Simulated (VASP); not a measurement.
MgSe:

```
Mg Se
1.0
     4.41601    0.00000    0.00000
    -2.20800    3.82437    0.00000
     0.00000    0.00000    5.59837
Mg Se
2 2
Direct
  0.33333 0.66667 0.25000
  0.66667 0.33333 0.75000
  0.66667 0.33333 0.25000
  0.33333 0.66667 0.75000
```

This cell differs from its parent crystal: biaxial xy strain -1.9%.

Base run:

| Property | Result |
| --- | --- |
| Program | VASP 6.6.1 |
| Functional | r2SCAN |
| Potentials or basis | VASP PAW PBE potentials, release 64 (Mg, Se) |
| Cutoff | 520 eV |
| k mesh | 6 × 6 × 6 |
| Occupations | gaussian, width 0.01 eV |
| Spin | no spin polarisation |

Its results: band gap on the k mesh 2.72 eV, direct; pressure 2.1 GPa.

The run is repeated on the same cell with these changes: functional from r2SCAN to PBE; occupations from gaussian, width 0.01 eV to fermi-dirac, width 0.02 eV. What comes out?

Band gap on the k mesh 2.08 eV, direct; pressure 3.5 GPa.

Caveats: the PAW data sets were made with another functional, which shifts forces and pressure a little (some runs).

A k mesh can miss the band edges.

Wall time of the runs with 4 atoms in the input: PBE single point, 30 s; r2SCAN single point, 2.1 min. They ran on one MPI rank of Intel Xeon Platinum 8488C (Sapphire Rapids). Launch command: `mpirun -np 1 vasp_std > vasp.out`. This isn't a like-for-like benchmark. The hosts were shared, so the times are rough.
